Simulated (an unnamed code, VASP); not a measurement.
**AgCl in VASP and in the unnamed code**

The input INCAR:

```
SYSTEM = AgCl
PREC = Accurate ; ENCUT = 600
EDIFF = 1E-6 ; ISMEAR = -1
SIGMA = 0.05 ; LREAL = .False.
LASPH = .True. ; NELM = 60
ALGO = Normal ; ISIF = 3
LWAVE = .False. ; LCHARG = .False.
GGA = PS ; IVDW = 12
IBRION = 2 ; NSW = 60
EDIFFG = -0.01
```

KPOINTS

```
Automatic mesh
0
Gamma
  8 8 8
  0 0 0
```

The input POSCAR:

```
AgCl
1.0
    0.0000000000      2.7350000000      2.7350000000
    2.7350000000      0.0000000000      2.7350000000
    2.7350000000      2.7350000000      0.0000000000
Ag Cl
1 1
Direct
    0.0000000000      0.0000000000      0.0000000000
    0.5000000000      0.5000000000      0.5000000000
```

input.yaml

```yaml
crystal:
  lattice:
    - [0.0, 2.735, 2.735]
    - [2.735, 0.0, 2.735]
    - [2.735, 2.735, 0.0]
  atoms:
    - { symbol: Ag, position: [0.0, 0.0, 0.0] }
    - { symbol: Cl, position: [0.5, 0.5, 0.5] }
hamiltonian:
  xc: pbesol
  pseudopotentials: { kind: paw }
  dispersion: d3bj
kpoints:
  mp_grid: { grid: [8, 8, 8] }
scf:
  occupations: { method: fermi_dirac, width: 0.05 }
output:
  forces: true
  stress: true
  eigenvalues: true
relax:
  f_tol: 0.01
  max_steps: 40
  cell: { stress_tol: 0.05 }
```

Alike in both runs: task relaxation of cell and atoms; functional PBEsol; dispersion D3(BJ); k mesh 8 × 8 × 8; occupations fermi-dirac, width 0.05 eV; no spin polarisation.

```csv
,VASP,unnamed code
version,VASP 6.6.1,unnamed code
potentials or method,"VASP PAW PBE potentials, release 64 (Ag, Cl)",unnamed-code PAW
plane-wave cutoff (eV),600,420
valence electrons in the cell,18,26
```

The unnamed code gave:

| Item | Value |
| --- | --- |
| gap on the k mesh at the Fermi level, each at its own relaxed structure (eV) | 0.73 |
| relaxed volume (Å³/atom) | 19.41 |
| relaxed length of the cell vector where the two differ most in proportion (Å) | 3.800 |

**Question.** Estimate VASP's values.

**Answer.** gap on the k mesh at the Fermi level, each at its own relaxed structure (eV): 0.73; relaxed volume (Å³/atom): 19.38; relaxed length of the cell vector where the two differ most in proportion (Å): 3.799.

VASP's potentials were made for PBE, not for PBEsol. VASP's potentials hold 18 valence electrons a cell and the unnamed code's 26, so a difference there can come from the potentials and not from the codes.

Noted on the unnamed code's run: the plane-wave basis is chosen anew once the cell has moved, so the energies of steps on either side of that aren't comparable.

Cost of the runs:

- unnamed code: 8.8 s of wall time on 1 thread of an Intel Xeon at 2.3 GHz, started by `dft run input.yaml --threads 1 --pin off --max-ram 3584MiB --backend cpu --events-out ev --progress --plain --runs-dir out`.

Each run was timed once on a host shared with other jobs, which can slow it. The unnamed code's time covers its whole relaxation, of 4 steps. The unnamed code was a development build. These times show the scale of the cost.
